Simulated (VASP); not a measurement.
# MgCd3Te4 (P-4m2) in VASP: further runs

Runs on MgCd3Te4. Level: PBE. Tasks: single point, relaxation of cell and atoms.

Program: VASP 6.6.1. These are calculated values, not measurements. Logs are shortened: lines on timing, memory, paths and dates and some standing lists are left out, and cuts for length are marked.

## Step 1: The cell of the first run

The structure is tetragonal, space group P-4m2 (No. 115). The conventional cell has a = 4.670 Å, b = 4.670 Å, c = 13.134 Å, α = 90.00°, β = 90.00°, γ = 90.00°. Within 3.7 Å of Mg (site symmetry -4m2) lie 4 Te at 2.82 Å. Within 3.8 Å of Cd (site symmetry 2mm) lie 4 Te at 2.86 to 2.87 Å. Within 3.8 Å of Cd (site symmetry -4m2) lie 4 Te at 2.86 Å. Within 3.7 Å of Te (site symmetry 2mm) lie 2 Mg at 2.82 Å and 2 Cd at 2.87 Å. Te (site symmetry 2mm) has 4 Cd at 2.86 Å within 3.8 Å.

## Step 2: Single point, PBE

File INCAR:

```
PREC     = Accurate       # precision mode
ENCUT    = 600            # plane-wave cutoff, eV
EDIFF    = 1E-6           # SCF threshold, eV
ISMEAR   = 0              # smearing method
SIGMA    = 0.02           # smearing width, eV
LREAL    = F              # projectors in reciprocal space
LASPH    = T              # aspherical terms in the spheres
NELM     = 120            # most SCF steps
ALGO     = Normal         # electronic algorithm
ISIF     = 2              # what is computed and relaxed
LWAVE    = F              # write WAVECAR
LCHARG   = T              # write CHGCAR
GGA      = PE             # functional
LELF     = T              # ELF
LVHAR    = T            
NBANDS   = 41             # bands
GGA_COMPAT= F
```

File KPOINTS:

```
Automatic mesh
0
Gamma
  6 6 2
```

File POSCAR:

```
MgCd3Te4
1.0
    4.6695675432      0.0000000000      0.0000000000
    0.0000000000      4.6695675432      0.0000000000
    0.0000000000      0.0000000000     13.1342187827
Mg Cd Te
1 3 4
Direct
    0.5000000000      0.5000000000      0.0000000000
    0.0000000000      0.0000000000      0.7524848688
    0.0000000000      0.0000000000      0.2475151312
    0.5000000000      0.5000000000      0.5000000000
    0.5000000000      0.0000000000      0.8792830365
    0.0000000000      0.5000000000      0.1207169635
    0.5000000000      0.0000000000      0.3737789738
    0.0000000000      0.5000000000      0.6262210262
```

Potentials or basis: VASP PAW PBE potentials, release 64 (Mg, Cd, Te).

Run with:

```bash
$ cat potpaw_PBE.64/Mg/POTCAR potpaw_PBE.64/Cd/POTCAR potpaw_PBE.64/Te/POTCAR > POTCAR
$ mpirun -np 1 vasp_std > vasp.out
```

OUTCAR:

```text
PREC = Accurate
   ENCUT = 600
   EDIFF = 1E-6
   ISMEAR = 0
   LREAL = F
   LASPH = T
   NELM = 120
   ISIF = 2
   GGA = PE

 ion  position               nearest neighbor table
   1  0.500  0.500  0.000-   5 2.82   6 2.82   5 2.82   6 2.82
   2  0.000  0.000  0.752-   8 2.86   8 2.86   5 2.87   5 2.87
   3  0.000  0.000  0.248-   7 2.86   7 2.86   6 2.87   6 2.87
   4  0.500  0.500  0.500-   7 2.86   8 2.86   7 2.86   8 2.86
   5  0.500  0.000  0.879-   1 2.82   1 2.82   2 2.87   2 2.87
   6  0.000  0.500  0.121-   1 2.82   1 2.82   3 2.87   3 2.87
   7  0.500  0.000  0.374-   4 2.86   4 2.86   3 2.86   3 2.86
   8  0.000  0.500  0.626-   4 2.86   4 2.86   2 2.86   2 2.86

  LATTYP: Found a simple tetragonal cell.
 ALAT       =     4.6695675432
 C/A-ratio  =     2.8127270162

  Lattice vectors:

 A1 = (   4.6695675432,   0.0000000000,   0.0000000000)
 A2 = (   0.0000000000,   4.6695675432,   0.0000000000)
 A3 = (   0.0000000000,   0.0000000000,  13.1342187827)

Analysis of symmetry for initial positions (statically):
=====================================================================
 Subroutine PRICEL returns:
 Original cell was already a primitive cell.

 Routine SETGRP: Setting up the symmetry group for a
 simple tetragonal supercell.

 Subroutine GETGRP returns: Found  8 space group operations
 (whereof  8 operations were pure point group operations)
 out of a pool of 16 trial point group operations.

The static configuration has the point symmetry D_2d.

Analysis of symmetry for dynamics (positions and initial velocities):
=====================================================================
 Subroutine PRICEL returns:
 Original cell was already a primitive cell.

 Routine SETGRP: Setting up the symmetry group for a
 simple tetragonal supercell.

 Subroutine GETGRP returns: Found  8 space group operations
 (whereof  8 operations were pure point group operations)
 out of a pool of 16 trial point group operations.

The dynamic configuration has the point symmetry D_2d.

 Subroutine INISYM returns: Found  8 space group operations
 (whereof  8 operations are pure point group operations),
 and found     1 'primitive' translations

----------------------------------------------------------------------------------------

                                     Primitive cell

  volume of cell :     286.3898

  direct lattice vectors                    reciprocal lattice vectors
     4.669567543  0.000000000  0.000000000     0.214152594  0.000000000  0.000000000
     0.000000000  4.669567543  0.000000000     0.000000000  0.214152594  0.000000000
     0.000000000  0.000000000 13.134218783     0.000000000  0.000000000  0.076136999

  length of vectors
     4.669567543  4.669567543 13.134218783     0.214152594  0.214152594  0.076136999

  position of ions in fractional coordinates (direct lattice)
     0.500000000  0.500000000  0.000000000
     0.000000000  0.000000000  0.752484869
     0.000000000  0.000000000  0.247515131
     0.500000000  0.500000000  0.500000000
     0.500000000  0.000000000  0.879283036
     0.000000000  0.500000000  0.120716964
     0.500000000  0.000000000  0.373778974
     0.000000000  0.500000000  0.626221026

  ion indices of the primitive-cell ions
   primitive index   ion index
                 1           1
                 2           2
                 3           3
                 4           4
                 5           5
                 6           6
                 7           7
                 8           8

----------------------------------------------------------------------------------------

 KPOINTS: Automatic mesh

Automatic generation of k-mesh.
 Grid dimensions read from file:
 generate k-points for:    6    6    2

 Generating k-lattice:

  Cartesian coordinates                     Fractional coordinates (reciprocal lattice)
     0.035692099  0.000000000  0.000000000     0.166666667  0.000000000  0.000000000
     0.000000000  0.035692099  0.000000000     0.000000000  0.166666667  0.000000000
     0.000000000  0.000000000  0.038068499     0.000000000  0.000000000  0.500000000

  Length of vectors
     0.035692099  0.035692099  0.038068499

  Shift w.r.t. Gamma in fractional coordinates (k-lattice)
     0.000000000  0.000000000  0.000000000

 Subroutine IBZKPT returns following result:
 ===========================================

 Found     20 irreducible k-points:

 Following reciprocal coordinates:
            Coordinates               Weight
  0.000000  0.000000  0.000000      1.000000
  0.166667  0.000000  0.000000      4.000000
  0.333333  0.000000  0.000000      4.000000
  0.500000  0.000000  0.000000      2.000000
  0.166667  0.166667  0.000000      4.000000
  0.333333  0.166667  0.000000      8.000000
[... 12 lines left out ...]
  0.500000  0.333333  0.500000      4.000000
  0.500000  0.500000  0.500000      1.000000
   k-points           NKPTS =     20   k-points in BZ     NKDIM =     20   number of bands    NBANDS=     41
   number of dos      NEDOS =    301   number of ions     NIONS =      8
   total plane-waves  NPLWV = 172800
   dimension x,y,z NGX =    40 NGY =   40 NGZ =  108
   dimension x,y,z NGXF=    80 NGYF=   80 NGZF=  216
   ions per type =               1   3   4
   NGX,Y,Z   is equivalent  to a cutoff of  14.24, 14.24, 13.67 a.u.
   NGXF,Y,Z  is equivalent  to a cutoff of  28.48, 28.48, 27.34 a.u.
 SYSTEM =  unknown system
   PREC   = accura    normal or accurate (medium, high low for compatibility)
   ISTART =      0    job   : 0-new  1-cont  2-samecut
   ICHARG =      2    charge: 1-file 2-atom 10-const
   ISPIN  =      1    spin polarized calculation?
   LNONCOLLINEAR =      F non collinear calculations
   LSORBIT =      F    spin-orbit coupling
   LASPH  =      T    aspherical Exc in radial PAW
   ENCUT  =  600.0 eV  44.10 Ry    6.64 a.u.   9.33  9.33 26.23*2*pi/ulx,y,z
   NELM   =    120;   NELMIN=  2; NELMDL= -5     # of ELM steps
   EDIFF  = 0.1E-05   stopping-criterion for ELM
   LREAL  =      F    real-space projection
   EDIFFG = 0.1E-04   stopping-criterion for IOM
   NSW    =      0    number of steps for IOM
   IBRION =     -1    ionic relax: 0-MD 1-quasi-New 2-CG
   NFREE  =      0    steps in history (QN), initial steepest desc. (CG)
   ISIF   =      2    stress and relaxation
   ISYM   =      2    0-nonsym 1-usesym 2-fastsym
   POTIM  = 0.5000    time-step for ionic-motion
   TEBEG  =    0.0;   TEEND  =   0.0 temperature during run
   PSTRESS=    0.0 pullay stress
   NELECT =      62.0000    total number of electrons
   NUPDOWN=      -1.0000    fix difference up-down
   EMIN   =  10.00;   EMAX   =-10.00  energy-range for DOS
   EFERMI =   0.00;   METHOD = LEGACY
   ISMEAR =     0;   SIGMA  =   0.02  broadening in eV -4-tet -1-fermi 0-gaus
   EFERMI_NEDOS =   21; number of points for ismear=-14 and -15
   IALGO  =     38    algorithm
   IMIX   =      4    mixing-type and parameters
     AMIX     =   0.40;   BMIX     =  1.00
     AMIX_MAG =   1.60;   BMIX_MAG =  1.00
  volume/ion in A,a.u.               =      35.80       241.58
  Fermi-wavevector in a.u.,A,eV,Ry     =   0.982999  1.857598 13.147121  0.966286
  Thomas-Fermi vector in A             =   2.114123
   LORBIT       =      0    0 simple, 1 ext, 2 COOP (PROOUT), +10 PAW based schemes
   GGA     = PE    functional components
   LHFCALC =     F    Hartree Fock is set to
   AEXX    =    0.0000 exact exchange contribution
   IVDW    =     0    specifies the selected vdW correction
   LEPSILON=     F    determine dielectric tensor
   LRPA    =     F    only Hartree local field effects (RPA)
 non-spin polarized calculation
 Gauss-broadening in eV      SIGMA  =   0.02
  energy-cutoff  :      600.00
  volume of cell :      286.39
 maximum number of plane-waves:      9617
 NGX is ok and might be reduce to    40

 number of electron      62.0000009 magnetization

 Free energy of the ion-electron system (eV)
  ---------------------------------------------------
  ext. energy  EPLUGINS =         0.00000000
  ---------------------------------------------------
  free energy    TOTEN  =       -20.82274071 eV

  energy without entropy =      -20.82274071  energy(sigma->0) =      -20.82274071

 E-fermi :   1.9228     XC(G=0):  -8.1776

 val. band max:        1.7952256360   @ k =   0.0000   0.0000   0.0000
 cond. band min:       2.7508027057   @ k =   0.0000   0.0000   0.0000
 fundamental gap:      0.9555770697
 Fermi energy:         1.9227853352

 k-point     1 :       0.0000    0.0000    0.0000
  band No.  band energies     occupation
      1      -8.8899      2.00000
      2      -8.6427      2.00000
      3      -8.6327      2.00000
      4      -8.3133      2.00000
      5      -6.1709      2.00000
      6      -6.1709      2.00000
[... 33 lines left out ...]
     40       6.6027      0.00000
     41       6.6111      0.00000

 k-point     2 :       0.1667    0.0000    0.0000
  band No.  band energies     occupation
      1      -8.8299      2.00000
      2      -8.6186      2.00000
      3      -8.5935      2.00000
      4      -8.3108      2.00000
      5      -6.1647      2.00000
      6      -6.1504      2.00000
[... 33 lines left out ...]
     40       6.7359      0.00000
     41       7.0203      0.00000

 k-point     3 :       0.3333    0.0000    0.0000
  band No.  band energies     occupation
      1      -8.6952      2.00000
      2      -8.5796      2.00000
      3      -8.4986      2.00000
      4      -8.3233      2.00000
      5      -6.1488      2.00000
      6      -6.1425      2.00000
[... 33 lines left out ...]
     40       7.1034      0.00000
     41       7.2096      0.00000

 k-point     4 :       0.5000    0.0000    0.0000
  band No.  band energies     occupation
      1      -8.5928      2.00000
      2      -8.5928      2.00000
      3      -8.4112      2.00000
      4      -8.3695      2.00000
      5      -6.1354      2.00000
      6      -6.1313      2.00000
[... 649 lines left out ...]
     40       7.5035      0.00000
     41       7.6404      0.00000

 k-point    19 :       0.5000    0.3333    0.5000
  band No.  band energies     occupation
      1      -8.5139      2.00000
      2      -8.5139      2.00000
      3      -8.2970      2.00000
      4      -8.2846      2.00000
      5      -6.0949      2.00000
      6      -6.0901      2.00000
[... 33 lines left out ...]
     40       8.1932      0.00000
     41       8.3435      0.00000

 k-point    20 :       0.5000    0.5000    0.5000
  band No.  band energies     occupation
      1      -8.4879      2.00000
      2      -8.4879      2.00000
      3      -8.2568      2.00000
      4      -8.2568      2.00000
      5      -6.0748      2.00000
      6      -6.0748      2.00000
[... 33 lines left out ...]
     40       9.1253      0.00000
     41       9.1475      0.00000

------------------------ aborting loop because EDIFF is reached ----------------------------------------

  FORCE on cell =-STRESS in cart. coord.  units (eV):
  Direction    XX          YY          ZZ          XY          YZ          ZX
  --------------------------------------------------------------------------------------
  -------------------------------------------------------------------------------------
  Total        0.0497574      0.0497574      0.0940842      0.0000000     -0.0000000      0.0000000
  in kB        0.2783622      0.2783622      0.5263439      0.0000000     -0.0000000      0.0000000
  external PRESSURE =       0.3610228 kB  Pullay stress =       0.0000000 kB

 VOLUME and BASIS-vectors are now :
 -----------------------------------------------------------------------------
  energy-cutoff  :      600.00
  volume of cell :      286.39
      direct lattice vectors                 reciprocal lattice vectors
     4.669567543  0.000000000  0.000000000     0.214152594  0.000000000  0.000000000
     0.000000000  4.669567543  0.000000000     0.000000000  0.214152594  0.000000000
     0.000000000  0.000000000 13.134218783     0.000000000  0.000000000  0.076136999

 POSITION                                       TOTAL-FORCE (eV/Angst)
 -----------------------------------------------------------------------------------
      2.33478      2.33478      0.00000         0.000000      0.000000      0.000000
      0.00000      0.00000      9.88330        -0.000000      0.000000      0.000144
      0.00000      0.00000      3.25092         0.000000      0.000000     -0.000144
      2.33478      2.33478      6.56711         0.000000     -0.000000      0.000000
      2.33478      0.00000     11.54870         0.000000      0.000000      0.016657
      0.00000      2.33478      1.58552         0.000000      0.000000     -0.016657
      2.33478      0.00000      4.90929         0.000000      0.000000     -0.000404
      0.00000      2.33478      8.22492        -0.000000      0.000000      0.000404
 -----------------------------------------------------------------------------------
    total drift:                               -0.000000      0.000000      0.000000

  FREE ENERGIE OF THE ION-ELECTRON SYSTEM (eV)
  ---------------------------------------------------
  free  energy   TOTEN  =       -20.8227407109 eV

  energy  without entropy=      -20.8227407109  energy(sigma->0) =      -20.82274071
```

It took 7.1 min on 1 thread of Oxide Virtual Turin-like, shared host; peak memory 0.53 GiB.

Results:

```yaml
Free_energy: -20.8227 eV
Pressure: 0.0 GPa
Largest_force: 0.017 eV/Å
Band_gap_on_the_k_mesh: 0.96 eV
```

Forces on the atoms (eV/Å):
```
Mg   0.000  0.000  0.000
Cd   0.000  0.000  0.000
Cd   0.000  0.000  0.000
Cd   0.000  0.000  0.000
Te   0.000  0.000  0.017
Te   0.000  0.000 -0.017
Te   0.000  0.000  0.000
Te   0.000  0.000  0.000
```

Levels at points of the mesh, in eV from the valence-band top:
| k point | band 28 | band 29 | band 30 | band 31 | band 32 | band 33 | band 34 | band 35 |
| --- | --- | --- | --- | --- | --- | --- | --- | --- |
| (0.00, 0.00, 0.00) | -0.83 | -0.02 | 0.00 | 0.00 | 0.96 | 2.73 | 2.80 | 2.98 |
| (0.50, 0.00, 0.00) | -0.63 | -0.58 | -0.58 | -0.57 | 1.85 | 2.20 | 3.16 | 3.56 |
| (0.50, 0.50, 0.00) | -1.56 | -1.54 | -1.54 | -1.53 | 2.57 | 2.75 | 2.75 | 3.06 |
| (0.00, 0.00, 0.50) | -0.42 | -0.42 | -0.20 | -0.20 | 1.92 | 2.23 | 2.77 | 3.01 |
| (0.50, 0.00, 0.50) | -0.87 | -0.63 | -0.58 | -0.58 | 2.49 | 2.52 | 2.56 | 3.29 |
| (0.50, 0.50, 0.50) | -1.71 | -1.71 | -1.67 | -1.67 | 3.10 | 3.31 | 3.31 | 3.35 |

Caveat: spin-orbit coupling is left out, which moves the levels of the heavy elements.

## Step 3: Relaxation of cell and atoms, PBE

This run uses another cell than the first one, of 28.41 Å³/atom.

File INCAR:

```
PREC = Accurate
ENCUT = 600
EDIFF = 1E-7
ISMEAR = 0
SIGMA = 0.1
LREAL = F
LASPH = T
NELM = 120
ALGO = Normal
ISIF = 3
LWAVE = F
LCHARG = F
GGA = PE
IBRION = 2
NSW = 90
EDIFFG = -0.04
GGA_COMPAT = F
NELMIN = 4
```

File KPOINTS:

```
regular mesh
0
Gamma
  4 4 2
```

File POSCAR:

```
MgCd3Te4
1.0
    4.3151379500      0.0000000000      0.0000000000
    0.0000000000      4.3151379500      0.0000000000
    0.0000000000      0.0000000000     12.2050532300
Mg Cd Te
1 3 4
Direct
    0.5000000000      0.5000000000      0.0000000000
    0.0000000000      0.0000000000      0.7500000000
    0.0000000000      0.0000000000      0.2500000000
    0.5000000000      0.5000000000      0.5000000000
    0.5000000000      0.0000000000      0.8750000000
    0.0000000000      0.5000000000      0.1250000000
    0.5000000000      0.0000000000      0.3750000000
    0.0000000000      0.5000000000      0.6250000000
```

Potentials or basis: VASP PAW PBE potentials, release 64 (Mg, Cd, Te).

Run with:

```bash
$ cat potpaw_PBE.64/Mg/POTCAR potpaw_PBE.64/Cd/POTCAR potpaw_PBE.64/Te/POTCAR > POTCAR
$ mpirun -np 1 vasp_std > vasp.out
```

Wall time 24 min (1 thread of Oxide Virtual Turin-like, shared host); peak memory 0.4 GiB.

It converged, with:

- Free energy: -20.7575 eV
- Relaxed volume: 35.90 Å³/atom
- Relaxed cell: a = 4.689 Å, b = 4.689 Å, c = 13.060 Å, α = 90.00°, β = 90.00°, γ = 90.00°
- Space group after relaxing (to 0.1 Å): P-4m2 (No. 115)
- Energy gained by relaxing: 270.6 meV/atom
- Ionic steps: 9
- Pressure after relaxing: 0.0 GPa
- Largest force after relaxing: 0.035 eV/Å
- Band gap on the k mesh: 0.95 eV

Forces in eV/Å, atoms in the order of the input:
```
Mg   0.000  0.000  0.000
Cd   0.000  0.000  0.025
Cd   0.000  0.000 -0.025
Cd   0.000  0.000  0.000
Te   0.000  0.000 -0.012
Te   0.000  0.000  0.012
Te   0.000  0.000 -0.035
Te   0.000  0.000  0.035
```

Step by step:
```csv
step,energy change (eV),largest force (eV/Å),pressure (GPa),volume (Å³)
1,0.0000,0.7123,14.21,227.26
2,-1.8202,0.0716,-2.97,320.60
3,-2.1578,0.1102,0.11,286.62
4,-2.1582,0.1042,-0.04,287.91
5,-2.1598,0.0845,-0.04,287.83
6,-2.1631,0.0532,-0.02,287.58
7,-2.1629,0.0921,0.01,287.07
8,-2.1641,0.0544,-0.01,287.33
9,-2.1650,0.0353,0.01,287.17
```

Final structure:
```cif
data_structure
_symmetry_space_group_name_H-M 'P 1'
_symmetry_Int_Tables_number 1
_cell_length_a 4.6892
_cell_length_b 4.6892
_cell_length_c 13.0598
_cell_angle_alpha 90.000
_cell_angle_beta 90.000
_cell_angle_gamma 90.000
_cell_volume 287.17
loop_
_atom_site_label
_atom_site_type_symbol
_atom_site_fract_x
_atom_site_fract_y
_atom_site_fract_z
_atom_site_occupancy
Mg1 Mg 0.50000 0.50000 0.00000 1
Cd1 Cd 0.00000 0.00000 0.75194 1
Cd2 Cd 0.00000 0.00000 0.24806 1
Cd3 Cd 0.50000 0.50000 0.50000 1
Te1 Te 0.50000 0.00000 0.87951 1
Te2 Te 0.00000 0.50000 0.12049 1
Te3 Te 0.50000 0.00000 0.37441 1
Te4 Te 0.00000 0.50000 0.62559 1
```

Levels at points of the mesh, in eV from the valence-band top:
```tsv
k point	band 27	band 28	band 29	band 30	band 31	band 32	band 33	band 34	band 35	band 36
(0.00, 0.00, 0.00)	-0.84	-0.84	0.00	0.00	0.00	0.95	2.72	2.75	2.95	3.33
(0.50, 0.00, 0.00)	-0.64	-0.63	-0.60	-0.58	-0.55	1.84	2.20	3.14	3.54	5.10
(0.50, 0.50, 0.00)	-1.82	-1.53	-1.52	-1.52	-1.49	2.58	2.77	2.77	3.10	4.19
(0.00, 0.00, 0.50)	-0.89	-0.43	-0.43	-0.21	-0.21	1.91	2.23	2.73	2.99	3.14
(0.50, 0.00, 0.50)	-1.09	-0.89	-0.63	-0.60	-0.59	2.47	2.51	2.55	3.27	4.88
(0.50, 0.50, 0.50)	-1.71	-1.70	-1.70	-1.65	-1.65	3.12	3.35	3.35	3.39	3.41
```

Caveat: the volume moved by over 15 % at a fixed basis, so the end points are rough; spin-orbit coupling is left out, which moves the levels of the heavy elements.
